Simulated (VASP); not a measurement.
Write the native input for VASP 6.6.1 that does the following.

* Task: single point
* Functional: PBE
* Potentials or basis: VASP PAW PBE potentials, release 64 (Mo_sv, S, Ti_sv)
* Cutoff: 400 eV
* k mesh: 1 × 1 × 1
* Occupations: fermi-dirac, width 0.01 eV
* Spin: no spin polarisation
* Dipole correction: no
* Further INCAR settings: LREAL = Auto; ALGO = Normal; EDIFF = 1e-06; NBANDS = 871

The structure of TiMo59S119 (a cell with a defect) lies in POSCAR:

```
TiMo59S119
1.0
   15.6116446600      0.0000001400      0.0000000000
   -0.0000001500     16.2240970400      0.0000000000
    0.0000000000      0.0000000000     12.0827026900
Mo S Ti
59 119 1
Direct
   -0.0000853188      0.2217618639      0.2514837183
    0.0999171479      0.0552796858      0.2515447146
   -0.0001303503      0.1111560782      0.7513769256
    0.0998052464      0.2777932710      0.7512703269
    0.0006090379      0.5557419299      0.2510675863
    0.0994223281      0.3886148468      0.2510663448
   -0.0001532147      0.4444386016      0.7512383804
    0.0999086980      0.6111011887      0.7511019043
    0.0004141225      0.8887804335      0.2515115267
    0.1002857253      0.7222114708      0.2512232634
   -0.0001635884      0.7777990337      0.7511735770
    0.0998598274      0.9444116334      0.7512603954
    0.1994815473      0.2217881194      0.2513652018
    0.2996505564      0.0557002313      0.2512907979
    0.1998124531      0.1111070753      0.7512913487
    0.2998447725      0.2778293884      0.7511669560
    0.1990905604      0.5560033911      0.2495204159
    0.2994468655      0.3877404051      0.2500755897
    0.1998033605      0.4444029122      0.7511364165
    0.3002223144      0.6110276543      0.7508282073
    0.2002355422      0.8890942859      0.2512850873
    0.3016339541      0.7214681920      0.2502571716
    0.2000124384      0.7777230955      0.7508541121
    0.2999172889      0.9444657487      0.7511518932
    0.3993394783      0.2218066087      0.2512519821
    0.4998295938      0.0558754011      0.2511195614
    0.3998593455      0.1112929699      0.7511760599
    0.4998293397      0.2780889389      0.7510126031
    0.3946219131      0.5540739754      0.2477157700
    0.4989389157      0.3890816182      0.2505326894
    0.3999506908      0.4447358720      0.7509252055
    0.4999247204      0.6111752109      0.7510755857
    0.3990415660      0.8897856632      0.2496277594
    0.4986242179      0.7273965942      0.2479345124
    0.4001704018      0.7776483285      0.7508611469
    0.4999079413      0.9446775924      0.7511531346
    0.6003555191      0.2215224617      0.2511395900
    0.7003253819      0.0554468393      0.2512755695
    0.5998354575      0.1114167964      0.7512030407
    0.6998135866      0.2779938317      0.7512465740
    0.7003503664      0.3860601848      0.2501631529
    0.5997682032      0.4447758725      0.7510355285
    0.6996146998      0.6111800168      0.7510505086
    0.6007895605      0.8896128937      0.2501102673
    0.6992848189      0.7228278328      0.2504959426
    0.5997277879      0.7777139082      0.7509737873
    0.6998720109      0.9446148445      0.7512306007
    0.8004362324      0.2211403740      0.2513019709
    0.9003743241      0.0550509450      0.2515181477
    0.7998943282      0.1112790366      0.7513386891
    0.8998698950      0.2778703716      0.7513212261
    0.8024819522      0.5565721079      0.2501281441
    0.9001178520      0.3885734817      0.2510929945
    0.7998247038      0.4445461507      0.7512839000
    0.8997689480      0.6111795220      0.7512091651
    0.8003915286      0.8893278222      0.2512635689
    0.9009034227      0.7222656426      0.2511100437
    0.7997113301      0.7778067930      0.7510779858
    0.8998538237      0.9444766532      0.7513199019
   -0.0001875502      0.2222535400      0.6211716197
    0.0998038350      0.0555687003      0.6211894965
    0.0000557928      0.1108045641      0.3818207828
    0.0996424833      0.2776655598      0.3814930416
   -0.0001507827      0.2222881182      0.8815118830
    0.0998591783      0.0555066321      0.8814978133
    0.0000739202      0.1107614184      0.1212597908
    0.0995375616      0.2773450488      0.1211805039
   -0.0001916465      0.5555504863      0.6211343764
    0.0997782163      0.3888689134      0.6210281915
   -0.0001697408      0.4443828203      0.3813367024
    0.1001209114      0.6111389103      0.3813664143
   -0.0001288728      0.5556483037      0.8812713739
    0.0998093470      0.3888961568      0.8814389689
   -0.0002385997      0.4443079934      0.1208955511
    0.0994299528      0.6116368117      0.1201510156
   -0.0001631389      0.8889479621      0.6211061542
    0.0998409291      0.7222265102      0.6210105630
    0.0005439604      0.7778387277      0.3817110392
    0.1002393518      0.9442060133      0.3817645040
   -0.0001182365      0.8888665400      0.8814463348
    0.1000038844      0.7223075625      0.8811884454
    0.0006150612      0.7780551958      0.1210799469
    0.1001357112      0.9442876203      0.1212716259
    0.1997677440      0.2222216721      0.6211690540
    0.2998505994      0.0556538805      0.6211414940
    0.1996276552      0.1109489772      0.3817526689
    0.2992810907      0.2772994976      0.3814730957
    0.1998418553      0.2222516275      0.8813752414
    0.2998976796      0.0555938464      0.8813313770
    0.1994894250      0.1109137826      0.1211526955
    0.2992618743      0.2765196083      0.1204879436
    0.1999307025      0.5555076470      0.6210446613
    0.2998608513      0.3889599490      0.6210591448
    0.1997696677      0.4444435308      0.3798368724
    0.2998242141      0.6094848874      0.3803605135
    0.2000161515      0.5555800702      0.8811017926
    0.2999101735      0.3889939109      0.8811961424
    0.1989836519      0.4438259309      0.1205734377
    0.2991374191      0.6117969421      0.1172648236
    0.1998914401      0.8889838945      0.6210259569
    0.3001610791      0.7221479833      0.6207131130
    0.2012181410      0.7773309011      0.3805550892
    0.2998550277      0.9448646615      0.3814783926
    0.1999322430      0.8887590438      0.8812519246
    0.3001010598      0.7221628377      0.8808924852
    0.2007078168      0.7776474056      0.1216955376
    0.2990721505      0.9453420379      0.1202664700
    0.3998336607      0.2223831585      0.6209954174
    0.4998857057      0.0557929312      0.6210247982
    0.3997939456      0.1110349587      0.3815584243
    0.4998102514      0.2778296949      0.3803055589
    0.3999345469      0.2224287697      0.8813181350
    0.4998650160      0.0558173393      0.8813718481
    0.3996726900      0.1111735180      0.1209545610
    0.4996822059      0.2774580255      0.1217664655
    0.4004197648      0.5558593444      0.6203063331
    0.4998922425      0.3891743814      0.6207641777
    0.3988301170      0.4443924322      0.3798555768
    0.4002384899      0.5558137949      0.8816520834
    0.4998361946      0.3891831339      0.8812418275
    0.3995418934      0.4439205415      0.1186343020
    0.5030577023      0.6093221031      0.3501142177
    0.3999980316      0.8889925220      0.6210758630
    0.4999577737      0.7217820444      0.6203423350
    0.4013958973      0.7790261555      0.3803598514
    0.4999716117      0.9444523718      0.3799104487
    0.3999825944      0.8888757820      0.8811415188
    0.4998889789      0.7219237472      0.8816768295
    0.3990202347      0.7783845790      0.1174125555
    0.5000345135      0.9454320874      0.1205836175
    0.5998701122      0.2225012527      0.6209935966
    0.6998846852      0.0557917584      0.6212067112
    0.6000072523      0.1107530306      0.3815007386
    0.7005422734      0.2762208517      0.3815363266
    0.5997176619      0.2225521030      0.8813781381
    0.6998078836      0.0557727743      0.8813638201
    0.6001095478      0.1108409246      0.1209918044
    0.7006063281      0.2756288927      0.1203212590
    0.5995540692      0.5558496041      0.6204919704
    0.6998358146      0.3890793975      0.6210786769
    0.6017175814      0.4426744304      0.3808025504
    0.7023039744      0.6104628120      0.3809046799
    0.5995234511      0.5558550897      0.8817896354
    0.6997009153      0.3891015868      0.8813671306
    0.6002837799      0.4424869315      0.1189106475
    0.7017887180      0.6117221733      0.1188881359
    0.5998799830      0.8890190240      0.6211197273
    0.6997488955      0.7222494955      0.6208236015
    0.5994952051      0.7785813217      0.3800102608
    0.7002784383      0.9447195652      0.3814986695
    0.5998387317      0.8889603459      0.8812179918
    0.6997086051      0.7222561523      0.8812624355
    0.6001518303      0.7781400644      0.1186663313
    0.7009314765      0.9450795853      0.1204099809
    0.7998817745      0.2223770530      0.6211870963
    0.8998743767      0.0556385278      0.6212476788
    0.8004589067      0.1104983460      0.3817250261
    0.9000161961      0.2775384579      0.3814507497
    0.7998190649      0.2224050977      0.8814488176
    0.8998593879      0.0556082642      0.8814954959
    0.8005986742      0.1104185264      0.1210999755
    0.9001295730      0.2772874732      0.1211796762
    0.7997662229      0.5556307304      0.6210953950
    0.8998118625      0.3889507600      0.6210781803
    0.7997457243      0.4444544353      0.3794624529
    0.9012834585      0.6114082558      0.3815227535
    0.7997122248      0.5557384713      0.8813340254
    0.8998469005      0.3889770172      0.8814907785
    0.8002338215      0.4441071124      0.1212527559
    0.9017481116      0.6116989346      0.1201650026
    0.7998442448      0.8890246312      0.6211220447
    0.8997667712      0.7222703886      0.6210417646
    0.7999258495      0.7777100850      0.3803778937
    0.9004050148      0.9441497321      0.3818053889
    0.7998173418      0.8888963652      0.8813718481
    0.8997336549      0.7223444143      0.8813471020
    0.8002716170      0.7780538329      0.1217553752
    0.9005214664      0.9442472414      0.1211593166
    0.6093416350      0.5502311095      0.2492770928
```

The input as run:

INCAR

```
PREC     = Accurate       # precision mode
ENCUT    = 400            # plane-wave cutoff, eV
EDIFF    = 1E-6           # SCF threshold, eV
ISMEAR   = -1             # smearing method
SIGMA    = 0.01           # smearing width, eV
LREAL    = Auto         
LASPH    = T              # aspherical terms in the spheres
NELM     = 120            # most SCF steps
ALGO     = Normal         # electronic algorithm
ISIF     = 2              # what is computed and relaxed
LWAVE    = F              # write WAVECAR
LCHARG   = F              # write CHGCAR
GGA      = PE             # functional
NBANDS   = 871            # bands
GGA_COMPAT= F            
LUSENCCL = F
```

KPOINTS

```
regular mesh
0
Gamma
  1 1 1
```

Potentials or basis: VASP PAW PBE potentials, release 64 (Mo_sv, S, Ti_sv).

The run is started by

```sh
$ cat potpaw_PBE.64/Mo_sv/POTCAR potpaw_PBE.64/S/POTCAR potpaw_PBE.64/Ti_sv/POTCAR > POTCAR
$ mpirun -np 1 vasp_gam > vasp.out
```

It gave:

The pressure is 6.0 GPa. The largest force is 1.003 eV/Å.

Caveat: the k points lie up to 0.52 Å⁻¹ apart.

Wall time 7.1 min on 1 × NVIDIA H100 80GB with 1 thread of AMD EPYC 7R13 Processor (Zen 3), on a shared host, peak memory 2.5 GiB.
